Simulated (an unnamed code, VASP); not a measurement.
# Two plane-wave programs on I

```xyz
1
Lattice="0.0000 1.9469 1.9469 1.9469 0.0000 1.9469 1.9469 1.9469 0.0000" Properties=species:S:1:pos:R:3 pbc="T T T"
I     0.0000    0.0000    0.0000
```

Alike in both runs: task relaxation of cell and atoms; functional PBE; k mesh 14 × 14 × 14; occupations fermi-dirac, width 0.08 eV; no spin polarisation.

|  | VASP | unnamed code |
| --- | --- | --- |
| version | VASP 6.6.1 | unnamed code |
| potentials or method | VASP PAW PBE potentials, release 64 (I) | PAW with the unnamed code's default frozen-core files, scalar-relativistic |
| plane-wave cutoff (eV) | 600 | 420 |
| valence electrons in the cell | 7 | 17 |

|  | VASP | unnamed code | unnamed code less VASP |
| --- | --- | --- | --- |
| relaxed volume (Å³/atom) | 35.10 | 35.18 | +0.076 |
| relaxed length of the cell vector where the two differ most in proportion (Å) | 3.675 | 3.678 | +0.0027 |

VASP's potentials hold 7 valence electrons a cell and the unnamed code's 17, so a difference there can come from the potentials and not from the codes.

Spin-orbit coupling is off throughout. Noted on VASP's run: the volume moved by over 15 %.

How long it took:

|  | VASP | unnamed code |
| --- | --- | --- |
| wall time | not given | 20 s |
| run on | 1 core | 1 thread |
| processor | Intel Xeon 8259CL | not recorded |
| launch command | `mpirun -np 1 vasp_std > vasp.out` | `dft run input.yaml --threads 1 --pin off --max-ram 2048MiB --backend cpu --events-out ev --progress --plain --runs-dir out` |

Each time is that of a single run on a host shared with other jobs, which can slow it. The unnamed code's time covers its whole relaxation, of 14 steps. The unnamed code was a development build. These times show the scale of the cost.
